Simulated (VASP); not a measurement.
Input of a VASP 6.6.1 run:

POSCAR

```
TePdSe
1.0
    3.8429870196      0.0000000000      0.0000000000
   -1.9214935098      3.3281243854      0.0000000000
    0.0000000000      0.0000000000     30.3684122128
Pd Se Te
1 1 1
Direct
    0.0000000000      0.0000000000      0.2978295464
    0.3333333333      0.6666666667      0.3402734781
    0.6666666667      0.3333333333      0.2509786902
```

File INCAR.step1:

```
SYSTEM = TePdSe
ALGO     = Normal         ! electronic algorithm
DIPOL    = 0.5 0.5 0.296
EDIFF    = 1E-5           ! SCF threshold, eV
ENCUT    = 400            ! plane-wave cutoff, eV
GGA      = PE             ! functional
GGA_COMPAT= .False.      
IDIPOL   = 3            
ISIF     = 2              ! what is computed and relaxed
ISMEAR   = 0              ! smearing method
LASPH    = .True.         ! aspherical terms in the spheres
LDIPOL   = .True.       
LREAL    = .False.        ! projectors in reciprocal space
LWAVE    = .True.         ! write WAVECAR
NBANDS   = 18             ! bands
NELM     = 120            ! most SCF steps
NELMDL   = -8           
PREC     = Accurate       ! precision mode
SIGMA    = 0.01           ! smearing width, eV
```

INCAR.step2

```
SYSTEM = TePdSe
ALGO     = Normal         ! electronic algorithm
DIPOL    = 0.5 0.5 0.296
EDIFF    = 1E-6           ! SCF threshold, eV
ENCUT    = 400            ! plane-wave cutoff, eV
GGA      = PE             ! functional
GGA_COMPAT= .False.      
HFSCREEN = 0.2079         ! screening, 1/A
IDIPOL   = 3            
ISIF     = 2              ! what is computed and relaxed
ISMEAR   = 0              ! smearing method
ISTART   = 1            
LASPH    = .True.         ! aspherical terms in the spheres
LCHARG   = .True.         ! write CHGCAR
LDIPOL   = .True.       
LELF     = .True.         ! ELF
LHFCALC  = .True.         ! exact exchange
LREAL    = .False.        ! projectors in reciprocal space
LVACPOTAV= .True.       
LVHAR    = .True.       
LWAVE    = .False.        ! write WAVECAR
NBANDS   = 18             ! bands
NELM     = 120            ! most SCF steps
PREC     = Accurate       ! precision mode
PRECFOCK = Normal       
SIGMA    = 0.01           ! smearing width, eV
```

KPOINTS

```
k-points
0
Gamma
  4 4 1
  0 0 0
```

Potentials or basis: VASP PAW PBE potentials, release 64 (Pd, Se, Te).

Command:

```bash
$ cat potpaw_PBE.64/Pd/POTCAR potpaw_PBE.64/Se/POTCAR potpaw_PBE.64/Te/POTCAR > POTCAR
$ cp INCAR.step1 INCAR
$ mpirun -np 1 vasp_std > vasp.out
$ cp INCAR.step2 INCAR
$ mpirun -np 1 vasp_std > vasp.out
```

Task: Predict the largest force.

Result: 0.281 eV/Å.

Task: What does it give for the band gap on the k mesh?

Result: 0.82 eV (least direct gap 1.40 eV).

Task: Estimate the ionisation potential of the upper face.

Result: 5.62 eV.

Forces in eV/Å, atoms in the order of the input:
```
Pd   0.000  0.000 -0.008
Se   0.000  0.000 -0.273
Te   0.000  0.000  0.281
```

Caveat: the k points lie up to 0.47 Å⁻¹ apart; the PAW data sets were made with another functional, which shifts forces and pressure a little; spin-orbit coupling is left out, which moves the levels of the heavy elements.

Time and hardware: the HSE06 single point behind this (3 atoms in its input) took 5.7 min of wall time on one MPI rank of AMD EPYC 7R43 (Zen 3). The host was shared with other jobs, which can slow a run.
